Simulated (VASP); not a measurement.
# Hf8HO16 (a cell with a defect) in VASP: further runs

Runs on Hf8HO16 (a cell with a defect). Level: PBE. Tasks: single point.

Program: VASP 6.6.1. These are calculated values, not measurements. Logs are shortened: lines on timing, memory, paths and dates and some standing lists are left out, and cuts for length are marked.

## 1. The cell of the first run

The cell holds a defect, 25 atoms: a = 7.471 Å, b = 6.784 Å, c = 7.336 Å, α = 63.75°, β = 65.72°, γ = 61.72°.

## 2. Single point, PBE

The input, INCAR:

```
PREC = Accurate
ENCUT = 520
EDIFF = 1E-6
ISMEAR = -1
SIGMA = 0.01
LREAL = F
LASPH = T
NELM = 120
ALGO = Normal
ISIF = 2
LWAVE = F
LCHARG = T
GGA = PE
LELF = T
LVHAR = T
NELECT = 178.0
NBANDS = 106
GGA_COMPAT = F
```

The input, KPOINTS:

```
regular mesh
0
Gamma
  1 1 1
```

The input, POSCAR:

```
Hf8HO16
1.0
   -0.8929106200      5.2124939800      5.2775973300
    4.2687115500      0.0000000000      5.2725637200
    5.1616221700      5.2124939800     -0.0050336100
Hf O H
8 16 1
Direct
    0.4411829607      0.2817455476      0.0024570721
    0.9644629091      0.7612338528      0.4942512936
   -0.0039380824      0.7812874286      0.9480546644
    0.5189801995      0.2724646745      0.4447847505
    0.0570877789      0.2256649926      0.4949454725
    0.5505221986      0.7442886531      0.9883235114
    0.4980141359      0.7242518688      0.5497449639
    0.9938998066      0.2115911218      0.0609181022
    0.1254946269      0.8433592031      0.6220674835
    0.6200066729      0.3480547657      0.1155218504
    0.1118485484      0.4196872571      0.1327886645
    0.6131283515      0.9188361786      0.6261611373
    0.3654804010      0.6667237667      0.8874211899
    0.8622049142      0.1740394229      0.3868595500
    0.3878837848      0.0791254967      0.3620959783
    0.8830496451      0.5809861601      0.8773025078
    0.3100296656      0.0657120035     -0.0066629843
    0.8068222297      0.5244810914      0.5490730533
    0.0385426804      0.1233490292      0.8066504300
    0.5610063378      0.6324459948      0.2917106182
    0.2054159670      0.4519934941      0.4623436531
    0.6927358173      0.9857367721      0.9372282714
    0.4566925372      0.3938037522      0.6869208699
    0.9101006878      0.8907811950      0.2003673573
    0.1925967188      0.8339134164      0.2826111202
```

Potentials or basis: VASP PAW PBE potentials, release 64 (Hf_pv, O, H).

On the command line:

```console
$ cat potpaw_PBE.64/Hf_pv/POTCAR potpaw_PBE.64/O/POTCAR potpaw_PBE.64/H/POTCAR > POTCAR
$ mpirun -np 1 vasp_gam > vasp.out
```

OUTCAR:

```text
PREC = Accurate
   ENCUT = 520
   EDIFF = 1E-6
   ISMEAR = -1
   LREAL = F
   LASPH = T
   NELM = 120
   ISIF = 2
   GGA = PE
   NELECT = 178.0

 ion  position               nearest neighbor table
   1  0.441  0.282  0.002-  23 2.06  22 2.08  10 2.12  11 2.13  17 2.15  13 2.21  15 2.34   6 3.38
                             7 3.38   8 3.42   3 3.45   4 3.49   6 3.55   5 3.57
   2  0.964  0.761  0.494-  25 1.87  21 2.05  24 2.07   9 2.16  18 2.23  12 2.27  14 2.36  16 2.45
                             8 3.31   5 3.36   7 3.46   4 3.49   3 3.50   5 3.53   6 3.67   3 3.86
   3  0.996  0.781  0.948-  22 2.03  24 2.04   9 2.10  11 2.15  19 2.20  16 2.21  13 2.38   6 3.34
                             8 3.36   5 3.40   1 3.45   2 3.50   8 3.58   7 3.66   2 3.86
   4  0.519  0.272  0.445-  21 2.04  23 2.07  12 2.09  10 2.11  14 2.22  20 2.31  15 2.34   7 3.40
                             5 3.47   6 3.48   8 3.48   2 3.49   1 3.49   7 3.52
   5  0.057  0.226  0.495-  19 2.04  18 2.07  14 2.13  15 2.14  21 2.17   9 2.20  11 2.34   2 3.36
                             3 3.40   7 3.44   8 3.45   4 3.47   2 3.53   1 3.57
   6  0.551  0.744  0.988-  20 2.03  17 2.07  16 2.14  13 2.15  22 2.18  10 2.29  12 2.32   3 3.34
                             1 3.38   7 3.46   4 3.48   1 3.55   8 3.57   2 3.67   8 3.85
   7  0.498  0.724  0.550-  18 2.05  20 2.06  15 2.12  23 2.13  13 2.18  12 2.22   9 2.39   1 3.38
                             4 3.40   5 3.44   2 3.46   6 3.46   4 3.52   3 3.66
   8  0.994  0.212  0.061-  17 2.01  19 2.06  14 2.12  16 2.18  24 2.23  11 2.29  10 2.40   2 3.31
                             3 3.36   1 3.42   5 3.45   4 3.48   6 3.57   3 3.58   6 3.85
   9  0.125  0.843  0.622-   3 2.10   2 2.16   5 2.20   7 2.39
  10  0.620  0.348  0.116-   4 2.11   1 2.12   6 2.29   8 2.40
  11  0.112  0.420  0.133-   1 2.13   3 2.15   8 2.29   5 2.34
  12  0.613  0.919  0.626-   4 2.09   7 2.22   2 2.27   6 2.32
  13  0.365  0.667  0.887-   6 2.15   7 2.18   1 2.21   3 2.38
  14  0.862  0.174  0.387-   8 2.12   5 2.13   4 2.22   2 2.36
  15  0.388  0.079  0.362-   7 2.12   5 2.14   1 2.34   4 2.34
  16  0.883  0.581  0.877-   6 2.14   8 2.18   3 2.21   2 2.45
  17  0.310  0.066  0.993-   8 2.01   6 2.07   1 2.15
  18  0.807  0.524  0.549-   7 2.05   5 2.07   2 2.23
  19  0.039  0.123  0.807-   5 2.04   8 2.06   3 2.20
  20  0.561  0.632  0.292-   6 2.03   7 2.06   4 2.31
  21  0.205  0.452  0.462-   4 2.04   2 2.05   5 2.17
  22  0.693  0.986  0.937-   3 2.03   1 2.08   6 2.18
  23  0.457  0.394  0.687-   1 2.06   4 2.07   7 2.13
  24  0.910  0.891  0.200-   3 2.04   2 2.07   8 2.23
  25  0.193  0.834  0.283-   2 1.87

  LATTYP: Found a base centered monoclinic cell.
 ALAT       =    10.3232492488
 B/A-ratio  =     1.0098552993
 C/A-ratio  =     0.6571515129
 COS(beta)  =    -0.6284796796

  Lattice vectors:

 A1 = (  -5.1616221700,   5.2124939800,   0.0050336100)
 A2 = (  -5.1616221700,  -5.2124939800,   0.0050336100)
 A3 = (   4.2687115500,   0.0000000000,   5.2725637200)

Analysis of symmetry for initial positions (statically):
=====================================================================
 Subroutine PRICEL returns:
 Original cell was already a primitive cell.

 Routine SETGRP: Setting up the symmetry group for a
 base centered monoclinic supercell.

 Subroutine GETGRP returns: Found  1 space group operations
 (whereof  1 operations were pure point group operations)
 out of a pool of  4 trial point group operations.

The static configuration has the point symmetry C_1 .

Analysis of symmetry for dynamics (positions and initial velocities):
=====================================================================
 Subroutine PRICEL returns:
 Original cell was already a primitive cell.

 Routine SETGRP: Setting up the symmetry group for a
 base centered monoclinic supercell.

 Subroutine GETGRP returns: Found  1 space group operations
 (whereof  1 operations were pure point group operations)
 out of a pool of  4 trial point group operations.

The dynamic configuration has the point symmetry C_1 .

 Subroutine INISYM returns: Found  1 space group operations
 (whereof  1 operations are pure point group operations),
 and found     1 'primitive' translations

----------------------------------------------------------------------------------------

                                     Primitive cell

  volume of cell :     283.9399

  direct lattice vectors                    reciprocal lattice vectors
    -0.892910620  5.212493980  5.277597330    -0.096792351  0.095923372  0.078363895
     4.268711550  0.000000000  5.272563720     0.096977163 -0.095923372  0.111147536
     5.161622170  5.212493980 -0.005033610     0.096792351  0.095923372 -0.078363895

  length of vectors
     7.471306207  6.783938862  7.335697803     0.157197177  0.175953511  0.157197177

  position of ions in fractional coordinates (direct lattice)
     0.441182961  0.281745548  0.002457072
     0.964462909  0.761233853  0.494251294
     0.996061918  0.781287429  0.948054664
     0.518980199  0.272464675  0.444784750
     0.057087779  0.225664993  0.494945472
     0.550522199  0.744288653  0.988323511
[... 17 lines left out ...]
     0.910100688  0.890781195  0.200367357
     0.192596719  0.833913416  0.282611120

  ion indices of the primitive-cell ions
   primitive index   ion index
                 1           1
                 2           2
                 3           3
                 4           4
                 5           5
                 6           6
[... 17 lines left out ...]
                24          24
                25          25

----------------------------------------------------------------------------------------

 KPOINTS: regular mesh

Automatic generation of k-mesh.
 Grid dimensions read from file:
 generate k-points for:    1    1    1

 Generating k-lattice:

  Cartesian coordinates                     Fractional coordinates (reciprocal lattice)
    -0.096792351  0.095923372  0.078363895     1.000000000  0.000000000  0.000000000
     0.096977163 -0.095923372  0.111147536     0.000000000  1.000000000 -0.000000000
     0.096792351  0.095923372 -0.078363895     0.000000000 -0.000000000  1.000000000

  Length of vectors
     0.157197177  0.175953511  0.157197177

  Shift w.r.t. Gamma in fractional coordinates (k-lattice)
     0.000000000  0.000000000  0.000000000

 Subroutine IBZKPT returns following result:
 ===========================================

 Found      1 irreducible k-points:

 Following reciprocal coordinates:
            Coordinates               Weight
  0.000000  0.000000  0.000000      1.000000
   k-points           NKPTS =      1   k-points in BZ     NKDIM =      1   number of bands    NBANDS=    106
   number of dos      NEDOS =    301   number of ions     NIONS =     25
   total plane-waves  NPLWV = 156800
   dimension x,y,z NGX =    56 NGY =   50 NGZ =   56
   dimension x,y,z NGXF=   112 NGYF=  100 NGZF=  112
   ions per type =               8  16   1
   NGX,Y,Z   is equivalent  to a cutoff of  12.46, 12.25, 12.69 a.u.
   NGXF,Y,Z  is equivalent  to a cutoff of  24.92, 24.51, 25.38 a.u.
 SYSTEM =  unknown system
   PREC   = accura    normal or accurate (medium, high low for compatibility)
   ISTART =      0    job   : 0-new  1-cont  2-samecut
   ICHARG =      2    charge: 1-file 2-atom 10-const
   ISPIN  =      1    spin polarized calculation?
   LNONCOLLINEAR =      F non collinear calculations
   LSORBIT =      F    spin-orbit coupling
   LASPH  =      T    aspherical Exc in radial PAW
   ENCUT  =  520.0 eV  38.22 Ry    6.18 a.u.  13.89 12.61 13.64*2*pi/ulx,y,z
   NELM   =    120;   NELMIN=  2; NELMDL= -5     # of ELM steps
   EDIFF  = 0.1E-05   stopping-criterion for ELM
   LREAL  =      F    real-space projection
   EDIFFG = 0.1E-04   stopping-criterion for IOM
   NSW    =      0    number of steps for IOM
   IBRION =     -1    ionic relax: 0-MD 1-quasi-New 2-CG
   NFREE  =      0    steps in history (QN), initial steepest desc. (CG)
   ISIF   =      2    stress and relaxation
   ISYM   =      2    0-nonsym 1-usesym 2-fastsym
   POTIM  = 0.5000    time-step for ionic-motion
   TEBEG  =    0.0;   TEEND  =   0.0 temperature during run
   PSTRESS=    0.0 pullay stress
   NELECT =     178.0000    total number of electrons
   NUPDOWN=      -1.0000    fix difference up-down
   EMIN   =  10.00;   EMAX   =-10.00  energy-range for DOS
   EFERMI =   0.00;   METHOD = LEGACY
   ISMEAR =    -1;   SIGMA  =   0.01  broadening in eV -4-tet -1-fermi 0-gaus
   EFERMI_NEDOS =   21; number of points for ismear=-14 and -15
   IALGO  =     38    algorithm
   IMIX   =      4    mixing-type and parameters
     AMIX     =   0.40;   BMIX     =  1.00
     AMIX_MAG =   1.60;   BMIX_MAG =  1.00
  volume/ion in A,a.u.               =      11.36        76.64
  Fermi-wavevector in a.u.,A,eV,Ry     =   1.401112  2.647717 26.709781  1.963114
  Thomas-Fermi vector in A             =   2.524005
   LORBIT       =      0    0 simple, 1 ext, 2 COOP (PROOUT), +10 PAW based schemes
   GGA     = PE    functional components
   LHFCALC =     F    Hartree Fock is set to
   AEXX    =    0.0000 exact exchange contribution
   IVDW    =     0    specifies the selected vdW correction
   LEPSILON=     F    determine dielectric tensor
   LRPA    =     F    only Hartree local field effects (RPA)
 non-spin polarized calculation
  energy-cutoff  :      520.00
  volume of cell :      283.94
 maximum number of plane-waves:      3825
 NGX is ok and might be reduce to    54
   NGX = 27   NGY = 25   NGZ = 27

 number of electron     178.0000004 magnetization

 Free energy of the ion-electron system (eV)
  ---------------------------------------------------
  ext. energy  EPLUGINS =         0.00000000
  ---------------------------------------------------
  free energy    TOTEN  =      -239.53537528 eV

  energy without entropy =     -239.53537528  energy(sigma->0) =     -239.53537528

 E-fermi :   4.3651     XC(G=0): -11.4211

 val. band max:        4.1023370948   @ k =   0.0000   0.0000   0.0000
 cond. band min:       7.4183129838   @ k =   0.0000   0.0000   0.0000
 fundamental gap:      3.3159758891
 Fermi energy:         4.3650878805

 k-point     1 :       0.0000    0.0000    0.0000
  band No.  band energies     occupation
      1     -26.7425      2.00000
      2     -26.7131      2.00000
      3     -26.6922      2.00000
      4     -26.6764      2.00000
      5     -26.6530      2.00000
      6     -26.6302      2.00000
[... 93 lines left out ...]
    100       8.5652      0.00000
    101       8.7498      0.00000
 [bands above 101 left out]

------------------------ aborting loop because EDIFF is reached ----------------------------------------

  FORCE on cell =-STRESS in cart. coord.  units (eV):
  Direction    XX          YY          ZZ          XY          YZ          ZX
  --------------------------------------------------------------------------------------
  -------------------------------------------------------------------------------------
  Total        4.0488340     10.4984412      3.7983471      1.0542476      1.2234630      2.6067181
  in kB       22.8462116     59.2391801     21.4327979      5.9487655      6.9035911     14.7088355
  external PRESSURE =      34.5060632 kB  Pullay stress =       0.0000000 kB

 VOLUME and BASIS-vectors are now :
 -----------------------------------------------------------------------------
  energy-cutoff  :      520.00
  volume of cell :      283.94
      direct lattice vectors                 reciprocal lattice vectors
    -0.892910620  5.212493980  5.277597330    -0.096792351  0.095923372  0.078363895
     4.268711550  0.000000000  5.272563720     0.096977163 -0.095923372  0.111147536
     5.161622170  5.212493980 -0.005033610     0.096792351  0.095923372 -0.078363895

 POSITION                                       TOTAL-FORCE (eV/Angst)
 -----------------------------------------------------------------------------------
      0.82144      2.31247      3.81390        -0.094737     -0.029088     -0.062431
      4.93945      7.60354      9.10121         0.031551     -0.024152     -0.051059
      7.33920     10.13370      9.37143         0.023380     -0.051492      0.049919
      2.99548      5.02362      4.17332         0.039285     -0.034581      0.006111
      3.46705      2.87747      1.48863         0.056132      0.055282      0.046199
      7.78694      8.02122      6.82477        -0.097931      0.025720      0.128252
[... 17 lines left out ...]
      4.02407      5.78831      9.49884        -0.043702      0.039007      0.018812
      4.84650      2.47702      5.41189         0.393694     -0.084653      0.083843
 -----------------------------------------------------------------------------------
    total drift:                                0.000843     -0.000077      0.000005

  FREE ENERGIE OF THE ION-ELECTRON SYSTEM (eV)
  ---------------------------------------------------
  free  energy   TOTEN  =      -239.5353752799 eV

  energy  without entropy=     -239.5353752799  energy(sigma->0) =     -239.53537528
```

It took 2.2 min on 1 thread of AMD EPYC 7R13, shared host; peak memory 0.38 GiB.

What came out:

* Free energy: -239.5354 eV
* Largest force: 0.411 eV/Å

Forces on the atoms (eV/Å):
```
Hf  -0.095 -0.029 -0.062
Hf   0.032 -0.024 -0.051
Hf   0.023 -0.051  0.050
Hf   0.039 -0.035  0.006
Hf   0.056  0.055  0.046
Hf  -0.098  0.026  0.128
Hf  -0.032  0.051 -0.068
Hf  -0.115  0.145 -0.064
O    0.087 -0.014 -0.009
O    0.043 -0.003 -0.026
O   -0.115  0.015 -0.019
O   -0.043 -0.043 -0.009
O   -0.069  0.056 -0.013
O    0.006 -0.017  0.001
O    0.057  0.011 -0.032
O    0.052  0.058 -0.026
O   -0.088  0.050  0.045
O   -0.024 -0.048 -0.002
O   -0.001  0.011  0.002
O    0.031 -0.126 -0.060
O   -0.054 -0.081  0.051
O   -0.035  0.044 -0.027
O   -0.007 -0.003  0.036
O   -0.044  0.039  0.019
H    0.394 -0.085  0.084
```

Caveat: the k points lie up to 1.11 Å⁻¹ apart, too coarse for converged energies, forces and pressures; the cell carries a net charge on a neutralising background, which shifts energy and pressure; the cell is charged against a uniform background, so pressure and absolute levels hang on convention; spin-orbit coupling is left out, which moves the levels of the heavy elements.

## 3. Single point, PBE

The input, INCAR:

```
PREC     = Accurate       # precision mode
ENCUT    = 520            # plane-wave cutoff, eV
EDIFF    = 1E-6           # SCF threshold, eV
ISMEAR   = -1             # smearing method
SIGMA    = 0.01           # smearing width, eV
LREAL    = False          # projectors in reciprocal space
LASPH    = True           # aspherical terms in the spheres
NELM     = 120            # most SCF steps
ALGO     = Normal         # electronic algorithm
ISIF     = 2              # what is computed and relaxed
LWAVE    = False          # write WAVECAR
LCHARG   = True           # write CHGCAR
GGA      = PE             # functional
LELF     = True           # ELF
LVHAR    = True         
NBANDS   = 106            # bands
NELECT   = 178.0        
GGA_COMPAT= False
```

KPOINTS is that of step 2.

The input, POSCAR:

```
Hf8HO16
1.0
   -0.8929106200      5.2124939800      5.2775973300
    4.2687115500      0.0000000000      5.2725637200
    5.1616221700      5.2124939800     -0.0050336100
Hf O H
8 16 1
Direct
    0.4466065721      0.2718698690      0.0011643047
    0.9550710021      0.7729722730      0.5029657897
    0.0050088049      0.7766669199      0.9472883141
    0.5121790512      0.2772801179      0.4418067029
    0.0523652940      0.2340479427      0.4920180686
    0.5645944771      0.7328276080      0.9787337321
    0.4918417860      0.7241113233      0.5495040689
    1.0056084596      0.1908850103      0.0718970534
    0.1267536621      0.8463108470      0.6233412090
    0.6255252009      0.3448893648      0.1119043318
    0.1139718355      0.4074367996      0.1354778531
    0.6113761059      0.9170985667      0.6260983209
    0.3655568491      0.6599442594      0.8906153451
    0.8367887692      0.1923096966      0.4005680555
    0.3867813656      0.0848980127      0.3650430039
    0.8934011850      0.5811560300      0.8711259368
    0.3232567052      0.0514713637     -0.0135550525
    0.8003848633      0.5279461246      0.5512147792
    0.0441743144      0.1251883872      0.8047885846
    0.5423483757      0.6446473603      0.2895781486
    0.1983977460      0.4757939587      0.4458786815
    0.7018774809      0.9817694137      0.9358117007
    0.4474574268      0.3950386693      0.6883084893
    0.9214130873      0.8838804355      0.2020750207
    0.1494162515      0.9253719779      0.2951218159
```

Potentials or basis: VASP PAW PBE potentials, release 64 (Hf_pv, O, H).

On the command line:

```console
$ cat potpaw_PBE.64/Hf_pv/POTCAR potpaw_PBE.64/O/POTCAR potpaw_PBE.64/H/POTCAR > POTCAR
$ mpirun -np 1 vasp_gam > vasp.out
```

It took 2.2 min on 1 thread of AMD EPYC 7R13, shared host; peak memory 0.38 GiB.

Results (log left out):

```yaml
Free_energy: -239.8252 eV
Largest_force: 0.102 eV/Å
```

Forces in eV/Å, atoms in the order of the input:
```
Hf  -0.060 -0.046 -0.027
Hf  -0.055 -0.032 -0.042
Hf   0.035 -0.066  0.033
Hf   0.005  0.001  0.033
Hf   0.037  0.041  0.015
Hf   0.029  0.006  0.069
Hf  -0.035  0.039 -0.048
Hf  -0.075  0.047 -0.022
O    0.055 -0.030 -0.034
O    0.075 -0.022 -0.041
O   -0.065 -0.002  0.019
O   -0.041 -0.015  0.027
O   -0.069  0.019  0.021
O   -0.034 -0.007  0.006
O    0.069  0.021 -0.032
O    0.099 -0.025 -0.005
O    0.032  0.045 -0.013
O   -0.024 -0.023  0.019
O   -0.001 -0.017 -0.023
O    0.006 -0.021 -0.008
O    0.006  0.025 -0.021
O    0.023  0.025 -0.040
O   -0.012  0.018  0.051
O   -0.023  0.048  0.076
H    0.022 -0.026 -0.016
```

Levels at points of the mesh, in eV from the Fermi level:
```
           k point  band 87  band 88  band 89  band 90  band 91  band 92
(0.00, 0.00, 0.00)    -1.25    -1.06    -0.31     3.33     3.70     3.82
```

Caveat: the k points lie up to 1.11 Å⁻¹ apart, too coarse for converged energies, forces and pressures; the cell carries a net charge on a neutralising background, which shifts energy and pressure; the cell is charged against a uniform background, so pressure and absolute levels hang on convention; spin-orbit coupling is left out, which moves the levels of the heavy elements.
